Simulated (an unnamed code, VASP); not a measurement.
# CdPtC6N6: VASP beside the unnamed code

```
CELL_PARAMETERS angstrom
0.00000 5.47370 5.47370
5.47370 0.00000 5.47370
5.47370 5.47370 0.00000
ATOMIC_POSITIONS crystal
Cd 0.50000 0.50000 0.50000
Pt 0.00000 0.00000 0.00000
C 0.18610 0.18610 0.81390
C 0.81390 0.81390 0.18610
C 0.81390 0.18610 0.18610
C 0.18610 0.81390 0.81390
C 0.18610 0.81390 0.18610
C 0.81390 0.18610 0.81390
N 0.28570 0.28570 0.71430
N 0.71430 0.71430 0.28570
N 0.71430 0.28570 0.28570
N 0.28570 0.71430 0.71430
N 0.28570 0.71430 0.28570
N 0.71430 0.28570 0.71430
```

Alike in both runs: task electric field gradients; functional PBE; k mesh 5 × 5 × 5; occupations fermi-dirac, width 0.05 eV; no spin polarisation.

```csv
,VASP,unnamed code
version,VASP 6.6.1,unnamed code
potentials or method,"VASP PAW PBE potentials, release 64 (Cd, Pt, C, N)","plane-wave PAW, scalar-relativistic"
plane-wave cutoff (eV),520,420
valence electrons in the cell,76,92
```

|  | VASP | unnamed code | unnamed code less VASP |
| --- | --- | --- | --- |
| gap on the k mesh at the Fermi level (eV) | 5.44 | 5.48 | +0.044 |
| pressure (GPa) | 10.9 | 9.9 | -0.98 |
| rms of the force components (eV/Å) | 5.918 | 5.356 | -0.5624 |
| size of Vzz on the site where it differs most (V/Å²) | 87.8 | 71.7 | -16.06 |

Atom by atom the forces differ by 0.562 eV/Å (rms over components). With one functional, cell and mesh, what is left measures potentials, basis and numerics. VASP's potentials hold 76 valence electrons a cell and the unnamed code's 92, so a difference there can come from the potentials and not from the codes.

Spin-orbit coupling is off throughout. Noted on VASP's run: the standard files for N, O and F lose accuracy on very short bonds.

Run times:

|  | VASP | unnamed code |
| --- | --- | --- |
| wall time | not given | 22 s |
| run on | 1 core | 1 thread |
| processor | virtual AMD Turin | Arm Neoverse V1 |
| launch command | `mpirun -np 1 vasp_std > vasp.out` | `dft run input.yaml --threads 1 --pin off --max-ram 3072MiB --backend cpu --events-out ev --progress --plain --runs-dir out` |

Each run was timed once on a host shared with other jobs, which can slow it. A time includes anything else that the run computed. The unnamed code was a development build.
